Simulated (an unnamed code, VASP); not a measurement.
# TaSi3 in VASP and in the unnamed code

```
Ta Si
1.0
    -1.84162    1.84162    4.08952
     1.84162   -1.84162    4.08952
     1.84162    1.84162   -4.08952
Ta Si
1 3
Cartesian
  0.0000 0.0000 4.0895
  0.0000 0.0000 0.0000
  0.0000 1.8416 2.0448
  1.8416 0.0000 2.0448
```

Alike in both runs: task relaxation of cell and atoms; functional PBEsol; k mesh 16 × 16 × 16; occupations gaussian, width 0.1 eV; no spin polarisation.

|  | VASP | unnamed code |
| --- | --- | --- |
| version | VASP 6.6.1 | unnamed code |
| potentials or method | VASP PAW PBE potentials, release 64 (Ta_pv, Si) | scalar-relativistic, plane waves, PAW |
| plane-wave cutoff (eV) | 600 | 420 |
| valence electrons in the cell | 23 | 25 |

|  | VASP | unnamed code | unnamed code less VASP |
| --- | --- | --- | --- |
| gap on the k mesh at the Fermi level, each at its own relaxed structure (eV) | none | none | - |
| relaxed volume (Å³/atom) | 14.31 | 14.29 | -0.018 |
| relaxed length of the cell vector where the two differ most in proportion (Å) | 4.902 | 4.901 | -0.0006 |

VASP's potentials were made for PBE, not for PBEsol. A gap of «none» marks a metal or a gap that the smearing closes. VASP's potentials hold 23 valence electrons a cell and the unnamed code's 25, so a difference there can come from the potentials and not from the codes.

Spin-orbit coupling is off throughout.

Cost of the runs:

- unnamed code: 78 s of wall time on 1 thread of an Arm Neoverse V1, started by `dft run input.yaml --threads 1 --pin off --max-ram 2560MiB --backend cpu --events-out ev --progress --plain --runs-dir out`.

Each time is that of a single run on a host shared with other jobs, which can slow it. The unnamed code's time covers its whole relaxation, of 4 steps. The unnamed code was a development build. These times show the scale of the cost.
